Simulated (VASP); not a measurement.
# K (Im-3m) in VASP: a series of runs

The runs below take K through relaxation of cell and atoms, single point, with PBE.

All numbers are computed with VASP 6.6.1; they aren't measurements. Logs are shortened: lines on timing, memory, paths and dates and some standing lists are left out, and cuts for length are marked.

### Step 1. The cell of the first run

It takes space group Im-3m (No. 229, cubic). The conventional cell has a = 5.225 Å, b = 5.225 Å, c = 5.225 Å, α = 90.00°, β = 90.00°, γ = 90.00°.

### Step 2. Relaxation of cell and atoms, PBE

Contents of INCAR:

```
ALGO     = Normal         # electronic algorithm
EDIFF    = 1E-7           # SCF threshold, eV
EDIFFG   = -0.02          # ionic threshold
ENCUT    = 500            # plane-wave cutoff, eV
GGA      = PE             # functional
GGA_COMPAT= F            
IBRION   = 2              # ionic algorithm
ISIF     = 3              # what is computed and relaxed
ISMEAR   = 0              # smearing method
LASPH    = T              # aspherical terms in the spheres
LCHARG   = F              # write CHGCAR
LREAL    = F              # projectors in reciprocal space
LWAVE    = F              # write WAVECAR
NELM     = 120            # most SCF steps
NELMIN   = 4            
NSW      = 80             # ionic steps
PREC     = Accurate       # precision mode
SIGMA    = 0.05           # smearing width, eV
```

Contents of KPOINTS:

```
k-points
0
Gamma
  12 12 12
```

Contents of POSCAR:

```
K
1.0
   -2.6125000000      2.6125000000      2.6125000000
    2.6125000000     -2.6125000000      2.6125000000
    2.6125000000      2.6125000000     -2.6125000000
K
1
Direct
    0.0000000000      0.0000000000      0.0000000000
```

Potentials or basis: VASP PAW PBE potentials, release 64 (K_sv).

Command:

```bash
$ cat potpaw_PBE.64/K_sv/POTCAR > POTCAR
$ mpirun -np 1 vasp_std > vasp.out
```

OUTCAR:

```text
EDIFF = 1E-7
   EDIFFG = -0.02
   ENCUT = 500
   GGA = PE
   IBRION = 2
   ISIF = 3
   ISMEAR = 0
   LASPH = T
   LREAL = F
   NELM = 120
   NELMIN = 4
   NSW = 80
   PREC = Accurate

 ion  position               nearest neighbor table
   1  0.000  0.000  0.000-

  LATTYP: Found a body centered cubic cell.
 ALAT       =     5.2250000000

  Lattice vectors:

 A1 = (  -2.6125000000,   2.6125000000,   2.6125000000)
 A2 = (   2.6125000000,  -2.6125000000,   2.6125000000)
 A3 = (   2.6125000000,   2.6125000000,  -2.6125000000)

Analysis of symmetry for initial positions (statically):
=====================================================================
 Subroutine PRICEL returns:
 Original cell was already a primitive cell.

 Routine SETGRP: Setting up the symmetry group for a
 body centered cubic supercell.

 Subroutine GETGRP returns: Found 48 space group operations
 (whereof 48 operations were pure point group operations)
 out of a pool of 48 trial point group operations.

The static configuration has the point symmetry O_h .

Analysis of symmetry for dynamics (positions and initial velocities):
=====================================================================
 Subroutine PRICEL returns:
 Original cell was already a primitive cell.

 Routine SETGRP: Setting up the symmetry group for a
 body centered cubic supercell.

 Subroutine GETGRP returns: Found 48 space group operations
 (whereof 48 operations were pure point group operations)
 out of a pool of 48 trial point group operations.

The dynamic configuration has the point symmetry O_h .

 Subroutine INISYM returns: Found 48 space group operations
 (whereof 48 operations are pure point group operations),
 and found     1 'primitive' translations

----------------------------------------------------------------------------------------

                                     Primitive cell

  volume of cell :      71.3229

  direct lattice vectors                    reciprocal lattice vectors
    -2.612500000  2.612500000  2.612500000     0.000000000  0.191387560  0.191387560
     2.612500000 -2.612500000  2.612500000     0.191387560  0.000000000  0.191387560
     2.612500000  2.612500000 -2.612500000     0.191387560  0.191387560  0.000000000

  length of vectors
     4.524982735  4.524982735  4.524982735     0.270662883  0.270662883  0.270662883

  position of ions in fractional coordinates (direct lattice)
     0.000000000  0.000000000  0.000000000

  ion indices of the primitive-cell ions
   primitive index   ion index
                 1           1

----------------------------------------------------------------------------------------

 KPOINTS: k-points

Automatic generation of k-mesh.
 Grid dimensions read from file:
 generate k-points for:   12   12   12

 Generating k-lattice:

  Cartesian coordinates                     Fractional coordinates (reciprocal lattice)
     0.000000000  0.015948963  0.015948963     0.083333333  0.000000000  0.000000000
     0.015948963  0.000000000  0.015948963     0.000000000  0.083333333  0.000000000
     0.015948963  0.015948963  0.000000000     0.000000000  0.000000000  0.083333333

  Length of vectors
     0.022555240  0.022555240  0.022555240

  Shift w.r.t. Gamma in fractional coordinates (k-lattice)
     0.000000000  0.000000000  0.000000000

 Subroutine IBZKPT returns following result:
 ===========================================

 Found     72 irreducible k-points:

 Following reciprocal coordinates:
            Coordinates               Weight
  0.000000  0.000000  0.000000      1.000000
  0.083333  0.000000  0.000000     12.000000
  0.166667  0.000000  0.000000     12.000000
  0.250000  0.000000  0.000000     12.000000
  0.333333  0.000000  0.000000     12.000000
  0.416667  0.000000  0.000000     12.000000
[... 16 lines left out ...]
  0.333333  0.083333  0.083333     24.000000
  0.416667  0.083333  0.083333     12.000000
 [... further k-points ...]
   k-points           NKPTS =     72   k-points in BZ     NKDIM =     72   number of bands    NBANDS=      8
   number of dos      NEDOS =    301   number of ions     NIONS =      1
   total plane-waves  NPLWV =  46656
   dimension x,y,z NGX =    36 NGY =   36 NGZ =   36
   dimension x,y,z NGXF=    72 NGYF=   72 NGZF=   72
   ions per type =               1
   NGX,Y,Z   is equivalent  to a cutoff of  13.23, 13.23, 13.23 a.u.
   NGXF,Y,Z  is equivalent  to a cutoff of  26.45, 26.45, 26.45 a.u.
 SYSTEM =  unknown system
   PREC   = accura    normal or accurate (medium, high low for compatibility)
   ISTART =      0    job   : 0-new  1-cont  2-samecut
   ICHARG =      2    charge: 1-file 2-atom 10-const
   ISPIN  =      1    spin polarized calculation?
   LNONCOLLINEAR =      F non collinear calculations
   LSORBIT =      F    spin-orbit coupling
   LASPH  =      T    aspherical Exc in radial PAW
   ENCUT  =  500.0 eV  36.75 Ry    6.06 a.u.   8.25  8.25  8.25*2*pi/ulx,y,z
   NELM   =    120;   NELMIN=  4; NELMDL= -5     # of ELM steps
   EDIFF  = 0.1E-06   stopping-criterion for ELM
   LREAL  =      F    real-space projection
   EDIFFG = -.2E-01   stopping-criterion for IOM
   NSW    =     80    number of steps for IOM
   IBRION =      2    ionic relax: 0-MD 1-quasi-New 2-CG
   NFREE  =      1    steps in history (QN), initial steepest desc. (CG)
   ISIF   =      3    stress and relaxation
   ISYM   =      2    0-nonsym 1-usesym 2-fastsym
   POTIM  = 0.5000    time-step for ionic-motion
   TEBEG  =    0.0;   TEEND  =   0.0 temperature during run
   PSTRESS=    0.0 pullay stress
   NELECT =       9.0000    total number of electrons
   NUPDOWN=      -1.0000    fix difference up-down
   EMIN   =  10.00;   EMAX   =-10.00  energy-range for DOS
   EFERMI =   0.00;   METHOD = LEGACY
   ISMEAR =     0;   SIGMA  =   0.05  broadening in eV -4-tet -1-fermi 0-gaus
   EFERMI_NEDOS =   21; number of points for ismear=-14 and -15
   IALGO  =     38    algorithm
   IMIX   =      4    mixing-type and parameters
     AMIX     =   0.40;   BMIX     =  1.00
     AMIX_MAG =   1.60;   BMIX_MAG =  1.00
  volume/ion in A,a.u.               =      71.32       481.31
  Fermi-wavevector in a.u.,A,eV,Ry     =   0.821131  1.551714  9.173822  0.674257
  Thomas-Fermi vector in A             =   1.932236
   LORBIT       =      0    0 simple, 1 ext, 2 COOP (PROOUT), +10 PAW based schemes
   GGA     = PE    functional components
   LHFCALC =     F    Hartree Fock is set to
   AEXX    =    0.0000 exact exchange contribution
   IVDW    =     0    specifies the selected vdW correction
   LEPSILON=     F    determine dielectric tensor
   LRPA    =     F    only Hartree local field effects (RPA)
 conjugate gradient relaxation of ions
 non-spin polarized calculation
 Gauss-broadening in eV      SIGMA  =   0.05
  energy-cutoff  :      500.00
  volume of cell :       71.32
 maximum number of plane-waves:      1865
 NGX is ok and might be reduce to    36

--------------------------------------- Ionic step        1  -------------------------------------------

 number of electron       9.0000000 magnetization

 Free energy of the ion-electron system (eV)
  ---------------------------------------------------
  ext. energy  EPLUGINS =         0.00000000
  ---------------------------------------------------
  free energy    TOTEN  =        -1.04523495 eV

  energy without entropy =       -1.04362670  energy(sigma->0) =       -1.04443082

------------------------ aborting loop because EDIFF is reached ----------------------------------------

  FORCE on cell =-STRESS in cart. coord.  units (eV):
  Direction    XX          YY          ZZ          XY          YZ          ZX
  --------------------------------------------------------------------------------------
  -------------------------------------------------------------------------------------
  Total        0.0517199      0.0517199      0.0517199     -0.0000000      0.0000000     -0.0000000
  in kB        1.1618221      1.1618221      1.1618221     -0.0000000      0.0000000     -0.0000000
  external PRESSURE =       1.1618221 kB  Pullay stress =       0.0000000 kB
[... 55 lines left out ...]
  energy  without entropy=       -1.0439622636  energy(sigma->0) =       -1.04476848

--------------------------------------- Ionic step        3  -------------------------------------------

 number of electron       9.0000001 magnetization

 Free energy of the ion-electron system (eV)
  ---------------------------------------------------
  ext. energy  EPLUGINS =         0.00000000
  ---------------------------------------------------
  free energy    TOTEN  =        -1.04599743 eV

  energy without entropy =       -1.04437490  energy(sigma->0) =       -1.04518616

 E-fermi :  -0.1240     XC(G=0):  -5.6644

 val. band max:       -0.1404596293   @ k =   0.2500   0.2500   0.0000
 cond. band min:      -0.0745142702   @ k =   0.3333   0.1667   0.0000
 fundamental gap:      0.0659453592
 Fermi energy:        -0.1239697987

 k-point     1 :       0.0000    0.0000    0.0000
  band No.  band energies     occupation
      1     -32.2366      2.00000
      2     -15.6856      2.00000
      3     -15.6856      2.00000
      4     -15.6856      2.00000
      5      -2.2719      2.00000
      6       4.1920      0.00000
      7       4.1920      0.00000
      8       4.1920      0.00000
[... 243 lines left out ...]
 k-point    24 :       0.4167    0.0833    0.0833
  band No.  band energies     occupation
      1     -32.2323      2.00000
      2     -15.7495      2.00000
      3     -15.7114      2.00000
      4     -15.6899      2.00000
      5       0.5138      0.00000
      6       0.6680      0.00000
      7       2.6693      0.00000
      8       4.5053      0.00000

 [... further k-points ...]

------------------------ aborting loop because EDIFF is reached ----------------------------------------

  FORCE on cell =-STRESS in cart. coord.  units (eV):
  Direction    XX          YY          ZZ          XY          YZ          ZX
  --------------------------------------------------------------------------------------
  -------------------------------------------------------------------------------------
  Total        0.0079951      0.0079951      0.0079951      0.0000000     -0.0000000      0.0000000
  in kB        0.1751179      0.1751179      0.1751179      0.0000000     -0.0000000      0.0000000
  external PRESSURE =       0.1751179 kB  Pullay stress =       0.0000000 kB
[... 16 lines left out ...]
  FREE ENERGIE OF THE ION-ELECTRON SYSTEM (eV)
  ---------------------------------------------------
  free  energy   TOTEN  =        -1.0459974311 eV

  energy  without entropy=       -1.0443748972  energy(sigma->0) =       -1.04518616

 reached required accuracy - stopping structural energy minimisation
```

Run time: 55 s. Hardware: 1 thread of Intel Xeon (Emerald Rapids), shared host; peak memory 0.23 GiB.

What came out:

- Free energy: -1.0460 eV
- Relaxed volume: 73.15 Å³/atom
- Relaxed cell: a = 4.563 Å, b = 4.563 Å, c = 4.563 Å, α = 109.47°, β = 109.47°, γ = 109.47°
- Space group after relaxing (to 0.1 Å): Im-3m (No. 229)
- Energy gained by relaxing: 0.8 meV/atom
- Ionic steps: 3
- Pressure after relaxing: 0.0 GPa
- Band gap on the k mesh: zero (an odd number of electrons rules out a gap without spin polarisation)

Step by step:
| step | energy change (eV) | largest force (eV/Å) | pressure (GPa) | volume (Å³) |
| --- | --- | --- | --- | --- |
| 1 | 0.0000 | 0.0000 | 0.12 | 71.32 |
| 2 | -0.0003 | 0.0000 | 0.09 | 71.86 |
| 3 | -0.0008 | 0.0000 | 0.02 | 73.15 |

Final structure:
```
K
1.0
    -2.63459    2.63459    2.63459
     2.63459   -2.63459    2.63459
     2.63459    2.63459   -2.63459
K
1
Direct
  0.00000 0.00000 0.00000
```

PBE usually gives volumes a little too large and moduli too small. Zero-point motion and thermal expansion aren't in these numbers.

### Step 3. Single point, PBE

This run uses another cell than the first one, of 73.65 Å³/atom.

Contents of INCAR:

```
PREC     = Accurate       # precision mode
ENCUT    = 500            # plane-wave cutoff, eV
EDIFF    = 1E-6           # SCF threshold, eV
ISMEAR   = 0              # smearing method
SIGMA    = 0.05           # smearing width, eV
LREAL    = False          # projectors in reciprocal space
LASPH    = True           # aspherical terms in the spheres
NELM     = 120            # most SCF steps
ALGO     = Normal         # electronic algorithm
ISIF     = 2              # what is computed and relaxed
LWAVE    = False          # write WAVECAR
LCHARG   = False          # write CHGCAR
GGA      = PE             # functional
NBANDS   = 10             # bands
GGA_COMPAT= False
```

Contents of KPOINTS:

```
Automatic mesh
0
Gamma
  12 12 12
```

Contents of POSCAR:

```
K
1.0
   -2.6405562895      2.6405562895      2.6405562895
    2.6405562895     -2.6405562895      2.6405562895
    2.6405562895      2.6405562895     -2.6405562895
K
1
Direct
    0.0000000000      0.0000000000      0.0000000000
```

Potentials or basis: VASP PAW PBE potentials, release 64 (K_sv).

Command:

```bash
$ cat potpaw_PBE.64/K_sv/POTCAR > POTCAR
$ mpirun -np 1 vasp_std > vasp.out
```

OUTCAR:

```text
PREC = Accurate
   ENCUT = 500
   EDIFF = 1E-6
   ISMEAR = 0
   LREAL = False
   LASPH = True
   NELM = 120
   ISIF = 2
   GGA = PE

 ion  position               nearest neighbor table
   1  0.000  0.000  0.000-

  LATTYP: Found a body centered cubic cell.
 ALAT       =     5.2811125790

  Lattice vectors:

 A1 = (  -2.6405562895,   2.6405562895,   2.6405562895)
 A2 = (   2.6405562895,  -2.6405562895,   2.6405562895)
 A3 = (   2.6405562895,   2.6405562895,  -2.6405562895)

Analysis of symmetry for initial positions (statically):
=====================================================================
 Subroutine PRICEL returns:
 Original cell was already a primitive cell.

 Routine SETGRP: Setting up the symmetry group for a
 body centered cubic supercell.

 Subroutine GETGRP returns: Found 48 space group operations
 (whereof 48 operations were pure point group operations)
 out of a pool of 48 trial point group operations.

The static configuration has the point symmetry O_h .

Analysis of symmetry for dynamics (positions and initial velocities):
[... 164 lines left out ...]

 k-point     1 :       0.0000    0.0000    0.0000
  band No.  band energies     occupation
      1     -32.2558      2.00000
      2     -15.7053      2.00000
      3     -15.7053      2.00000
      4     -15.7053      2.00000
      5      -2.2772      2.00000
      6       4.1702      0.00000
      7       4.1702      0.00000
      8       4.1702      0.00000
      9       5.0785      0.00000
     10       5.0785      0.00000
[... 287 lines left out ...]
 k-point    24 :       0.4167    0.0833    0.0833
  band No.  band energies     occupation
      1     -32.2517      2.00000
      2     -15.7677      2.00000
      3     -15.7305      2.00000
      4     -15.7095      2.00000
      5       0.4982      0.00000
      6       0.6498      0.00000
      7       2.6516      0.00000
      8       4.4688      0.00000
      9       5.5908      0.00000
     10       5.6258      0.00000

 [... further k-points ...]

------------------------ aborting loop because EDIFF is reached ----------------------------------------

  FORCE on cell =-STRESS in cart. coord.  units (eV):
  Direction    XX          YY          ZZ          XY          YZ          ZX
  --------------------------------------------------------------------------------------
  -------------------------------------------------------------------------------------
  Total       -0.0017123     -0.0017123     -0.0017123      0.0000000      0.0000000     -0.0000000
  in kB       -0.0372522     -0.0372522     -0.0372522      0.0000000      0.0000000     -0.0000000
  external PRESSURE =      -0.0372522 kB  Pullay stress =       0.0000000 kB

 VOLUME and BASIS-vectors are now :
 -----------------------------------------------------------------------------
  energy-cutoff  :      500.00
  volume of cell :       73.65
      direct lattice vectors                 reciprocal lattice vectors
    -2.640556290  2.640556290  2.640556290     0.000000000  0.189354040  0.189354040
     2.640556290 -2.640556290  2.640556290     0.189354040  0.000000000  0.189354040
     2.640556290  2.640556290 -2.640556290     0.189354040  0.189354040  0.000000000

 POSITION                                       TOTAL-FORCE (eV/Angst)
 -----------------------------------------------------------------------------------
      0.00000      0.00000      0.00000         0.000000      0.000000      0.000000
 -----------------------------------------------------------------------------------
    total drift:                               -0.000000      0.000000      0.000000

  FREE ENERGIE OF THE ION-ELECTRON SYSTEM (eV)
  ---------------------------------------------------
  free  energy   TOTEN  =        -1.0462362060 eV

  energy  without entropy=       -1.0446097704  energy(sigma->0) =       -1.04542299
```

OSZICAR:

```text
N       E                     dE             d eps       ncg     rms          rms(c)
DAV:   1     0.446121876088E+02    0.44612E+02   -0.35442E+03  1440   0.672E+02
DAV:   2     0.552873844831E+00   -0.44059E+02   -0.43030E+02  1562   0.187E+02
DAV:   3    -0.992079423287E+00   -0.15450E+01   -0.15391E+01  2264   0.278E+01
DAV:   4    -0.104484217895E+01   -0.52763E-01   -0.52740E-01  1974   0.415E+00
DAV:   5    -0.104561399640E+01   -0.77182E-03   -0.77175E-03  2206   0.396E-01    0.199E+00
DAV:   6    -0.104575877102E+01   -0.14477E-03   -0.13404E-03  2186   0.231E-01    0.123E+00
DAV:   7    -0.104616427555E+01   -0.40550E-03   -0.27737E-03  2176   0.330E-01    0.544E-02
DAV:   8    -0.104622346063E+01   -0.59185E-04   -0.12737E-04  1820   0.132E-01    0.174E-02
DAV:   9    -0.104623680590E+01   -0.13345E-04   -0.14941E-05  1812   0.267E-02    0.509E-03
DAV:  10    -0.104623620604E+01    0.59987E-06   -0.19273E-06  2236   0.103E-02
   1 F= -.10462362E+01 E0= -.10454230E+01  d E =-.162644E-02
```

stdout:

```text
POSCAR found type information on POSCAR K
 POSCAR found :  1 types and       1 ions
 scaLAPACK will be used
 LDA part: xc-table for (Slater+PW92), standard interpolation
 POSCAR, INCAR and KPOINTS ok, starting setup
 FFT: planning ... GRIDC
 FFT: planning ... GRID_SOFT
 FFT: planning ... GRID
 WAVECAR not read
 entering main loop
```

Wall time 53 s (1 thread of Intel Xeon 8481C, shared host); peak memory 0.21 GiB.

Results:

| Property | Result |
| --- | --- |
| Free energy | -1.0462 eV |
| Pressure | 0.0 GPa |
| Band gap on the k mesh | zero (an odd number of electrons rules out a gap without spin polarisation) |

Levels at points of the mesh, in eV from the Fermi level:
| k point | band 1 | band 2 | band 3 | band 4 | band 5 | band 6 | band 7 | band 8 |
| --- | --- | --- | --- | --- | --- | --- | --- | --- |
| (0.00, 0.00, 0.00) | -32.12 | -15.57 | -15.57 | -15.57 | -2.14 | 4.31 | 4.31 | 4.31 |
| (0.50, 0.00, 0.00) | -32.11 | -15.63 | -15.59 | -15.57 | 0.46 | 0.70 | 3.18 | 4.88 |
| (0.50, 0.50, 0.50) | -32.11 | -15.62 | -15.62 | -15.62 | 1.69 | 1.69 | 3.49 | 3.49 |

The gap in the log of VASP goes by the Fermi energy; the results here count the filled bands.